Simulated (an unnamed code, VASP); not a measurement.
## Two plane-wave programs on BaO

Contents of INCAR:

```
PREC = Accurate
ENCUT = 520
EDIFF = 1E-8
ISMEAR = -1
SIGMA = 0.02
LREAL = False
LASPH = True
NELM = 120
ALGO = Normal
ISIF = 2
LWAVE = False
LCHARG = False
GGA = CA
LEFG = True
NBANDS = 15
GGA_COMPAT = False
```

Contents of KPOINTS:

```
regular mesh
0
Gamma
  8 8 8
```

POSCAR

```
BaO
1.0
    0.0000000000      2.7500000000      2.8050000000
    2.7500000000      0.0000000000      2.8050000000
    2.7500000000      2.7500000000      0.0000000000
Ba O
1 1
Direct
    0.0000000000      0.0000000000      0.0000000000
    0.5000000000      0.5000000000      0.5000000000
```

Input for the unnamed code:

```yaml
crystal:
  lattice:
    - [0.0, 2.75, 2.805]
    - [2.75, 0.0, 2.805]
    - [2.75, 2.75, 0.0]
  atoms:
    - { symbol: Ba, position: [0.0, 0.0, 0.0] }
    - { symbol: O, position: [0.5, 0.5, 0.5] }
kpoints:
  mp_grid: { grid: [8, 8, 8] }
scf:
  occupations: { method: fermi_dirac, width: 0.02 }
hamiltonian:
  xc: lda
  pseudopotentials: { kind: paw }
output:
  forces: true
  stress: true
  eigenvalues: true
  efg: { contact_densities: true }
```

Change from the starting cell: zz strain of +2 %, PAW files.

Alike in both runs: task electric field gradients; functional LDA; k mesh 8 × 8 × 8; occupations fermi-dirac, width 0.02 eV; no spin polarisation.

```csv
,VASP,unnamed code
version,VASP 6.6.1,unnamed code
potentials or method,"VASP PAW LDA potentials, release 64 (Ba_sv, O)","PAW with the unnamed code's default frozen-core files, scalar-relativistic"
plane-wave cutoff (eV),520,420
valence electrons in the cell,16,16
```

The unnamed code gave:

- gap on the k mesh at the Fermi level (eV): 1.84
- pressure (GPa): -4.2
- traceless stress, the component that is largest in VASP (GPa): -0.88
- size of Vzz on the site where it differs most (V/Å²): 29.4

Q: Which values does VASP return?

A: gap on the k mesh at the Fermi level (eV): 1.76; pressure (GPa): -2.3; traceless stress, the component that is largest in VASP (GPa): -1.18; size of Vzz on the site where it differs most (V/Å²): 32.0.

LDA's correlation is that of Perdew and Zunger in VASP and of Perdew and Wang (1992) in the unnamed code.

Neither program's run includes spin-orbit coupling.

Time and hardware:

|  | unnamed code | VASP |
| --- | --- | --- |
| wall time | 3.2 s | not given |
| run on | 1 thread | 1 core |
| processor | Intel Xeon Platinum 8488C (Sapphire Rapids) | Intel Xeon Platinum 8559C (Emerald Rapids) |
| launch command | `dft run input.yaml --threads 1 --pin off --max-ram 3072MiB --backend cpu --events-out ev --progress --plain --runs-dir out` | `mpirun -np 1 vasp_std > vasp.out` |

Each run was timed once on a host shared with other jobs, which can slow it. A time includes anything else that the run computed. The unnamed code was a development build.
